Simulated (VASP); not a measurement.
A run of VASP 6.6.1 is set up as follows.

INCAR

```
PREC     = Accurate       # precision mode
ENCUT    = 750            # plane-wave cutoff, eV
EDIFF    = 1E-6           # SCF threshold, eV
ISMEAR   = 0              # smearing method
SIGMA    = 0.01           # smearing width, eV
LREAL    = F              # projectors in reciprocal space
LASPH    = T              # aspherical terms in the spheres
NELM     = 120            # most SCF steps
ALGO     = Normal         # electronic algorithm
ISIF     = 2              # what is computed and relaxed
LWAVE    = F              # write WAVECAR
LCHARG   = F              # write CHGCAR
GGA      = PS             # functional
NBANDS   = 9              # bands
GGA_COMPAT= F
```

KPOINTS

```
Automatic mesh
0
Gamma
  10 10 10
```

Contents of POSCAR:

```
LiH
1.0
    1.9804206283      1.9804206283      0.0000000000
   -1.9804206283      1.9804206283      0.0000000000
    0.0000000000      1.9804206283      1.9963436082
Li H
1 1
Direct
    0.0000000000      0.0000000000      0.0000000000
    0.5000000000      0.5000000000      0.0000000000
```

Potentials or basis: VASP PAW PBE potentials, release 64 (Li_sv, H).

Command:

```sh
$ cat potpaw_PBE.64/Li_sv/POTCAR potpaw_PBE.64/H/POTCAR > POTCAR
$ mpirun -np 1 vasp_std > vasp.out
```

**Question.** Estimate the pressure.

**Answer.** 0.2 GPa.

**Question.** What does it give for the band gap on the k mesh?

**Answer.** 2.63 eV (least direct gap 2.69 eV).

Stress tensor (GPa, compression positive):
```
 0.37  0.00  0.00
 0.00  0.37  0.00
 0.00  0.00 -0.28
```

Caveat: the cell differs from its parent crystal (in-plane strain -0.005); the PAW data sets were made with another functional, which shifts forces and pressure a little. A k mesh can miss the band edges.

Time and hardware: the PBEsol single point behind this (2 atoms in its input) needed 11 s on one MPI rank of Intel Xeon Platinum 8488C (Sapphire Rapids). The host was shared with other jobs.
